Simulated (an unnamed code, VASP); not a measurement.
# AlTlS3 in VASP and in the unnamed code

```
Al Tl S
1.0
     3.74555   -0.00953    0.01466
    -1.86631    3.24463   -0.06132
    -0.09746   -1.95995   10.03939
Al Tl S
1 1 3
Direct
  0.73503 0.47711 0.81018
  0.20214 0.39691 0.20097
  0.11646 0.23407 0.95061
  0.36413 0.73834 0.70096
  0.58224 0.15356 0.33728
```

Change from the starting cell: the structure that the rattled cell fell into.

Alike in both runs: functional PBE; k mesh 8 × 8 × 4; occupations gaussian, width 0.02 eV; no spin polarisation.

The unnamed code relaxed the structure, and its values are those at the end. VASP's run is a single point on that final structure, the one shown.

```csv
,VASP,unnamed code
version,VASP 6.6.1,unnamed code
potentials or method,"VASP PAW PBE potentials, release 64 (Al, Tl_d, S)","scalar-relativistic, plane waves, PAW"
plane-wave cutoff (eV),520,420
valence electrons in the cell,34,34
```

The unnamed code gave:

```
gap on the k mesh at the Fermi level (eV) : 1.19
least direct gap on the mesh (eV)         : 1.33
pressure (GPa)                            : 0.0
rms of the force components (eV/Å)        : 0.004
```

Question: Estimate VASP's values.

Answer: gap on the k mesh at the Fermi level (eV): 1.21; least direct gap on the mesh (eV): 1.35; pressure (GPa): -0.1; rms of the force components (eV/Å): 0.007.

With one functional, cell and mesh, what is left measures potentials, basis and numerics.

Spin-orbit coupling is off throughout.

Cost of the runs:

- unnamed code: 5.5 min of wall time on 1 thread of an Arm Neoverse V1, started by `dft run input.yaml --threads 1 --pin off --max-ram 2560MiB --backend cpu --events-out ev --progress --plain --runs-dir out`.

Each run was timed once on a shared host, so it is rough. The unnamed code's time covers its whole relaxation, of 8 steps. The unnamed code was a development build. These times show the scale of the cost.
